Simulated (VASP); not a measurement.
Hf:

```
Hf
1.0
     3.19670    0.00000    0.00000
    -1.59835    2.76842    0.00000
     0.00000    0.00000    5.05780
Hf
2
Direct
  0.33333 0.66667 0.25000
  0.66667 0.33333 0.75000
```

Base run:

```yaml
Program: VASP 6.6.1
Functional: PBEsol
Potentials_or_basis: VASP PAW PBE potentials, release 64 (Hf_pv)
Cutoff: 400 eV
k_mesh: 12 × 12 × 7
Occupations: fermi-dirac, width 0.05 eV
Spin: no spin polarisation
```

Its results: band gap on the k mesh zero (bands 10 and 11 overlap by 1.47 eV); pressure -4.2 GPa.

Question: The run is repeated on the same cell with these changes: k mesh from 12 × 12 × 7 to 6 × 6 × 3. What comes out?

Answer: Band gap on the k mesh zero (bands 10 and 11 overlap by 1.24 eV); pressure -3.6 GPa.

Caveats: some runs use coarse meshes; the PAW data sets were made with another functional, which shifts forces and pressure a little; spin-orbit coupling is left out, which moves the levels of the heavy elements; the cell stands under tension (at least some runs).

Cost: of two timed runs behind this (inputs of 2 atoms), the shorter needed 18 s of wall time and the longer 33 s, on one MPI rank of Intel Xeon (Emerald Rapids) or Intel Xeon 8481C. Launch command: `mpirun -np 1 vasp_std > vasp.out`. The hosts were shared, so the times are rough.
